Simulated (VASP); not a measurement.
The system is SiS2.

```
Si S
1.0
     0.00000    2.94697    2.94697
     2.94697    0.00000    2.94697
     2.94697    2.94697    0.00000
Si S
1 2
Cartesian
  0.0000 0.0000 0.0000
  1.4735 1.4735 1.4735
  4.4204 4.4204 4.4204
```

Base run:

```yaml
Program: VASP 6.6.1
Functional: PBE
Potentials_or_basis: VASP PAW PBE potentials, release 64 (Si, S)
Cutoff: 500 eV
k_mesh: 6 × 6 × 6
Occupations: fermi-dirac, width 0.02 eV
Spin: no spin polarisation
```

Its results: band gap on the k mesh zero (bands 8 and 9 overlap by 2.55 eV); pressure 0.5 GPa.

After a change of settings the same cell gave: band gap on the k mesh zero (bands 8 and 9 overlap by 3.16 eV); pressure -2.2 GPa. Which change was it?
A. spin from no spin polarisation to collinear spin, zero start; further incar settings from ALGO = Normal; EDIFF = 1e-06; NBANDS = 15 to ALGO = Normal; EDIFF = 1e-06; NBANDS = 19
B. dispersion from none to D3(BJ)
C. further incar settings from ALGO = Normal; EDIFF = 1e-06; NBANDS = 15 to ALGO = Normal; EDIFF = 1e-06; NBANDS = 15; ISYM = 0
D. functional from PBE to PBE-based screened hybrid with 30 % exact exchange; cutoff from 500 eV to 400 eV; k mesh from 6 × 6 × 6 to 4 × 4 × 4

D.

Caveats: some runs use coarse meshes; the PAW data sets were made with another functional, which shifts forces and pressure a little (at least some runs).

Time and hardware: 11 timed runs behind this (inputs of 3 atoms) took 7 s to 12 min of wall time each (median 57 s), on one MPI rank of Intel Xeon 8259CL. Of these: PBE+D3(BJ) single point, 22 s; PBE single point (7 runs), 7 s to 8.3 min each. Launch command: `mpirun -np 1 vasp_std > vasp.out`. Each time covers all that its run computed. The hosts were shared with other jobs.
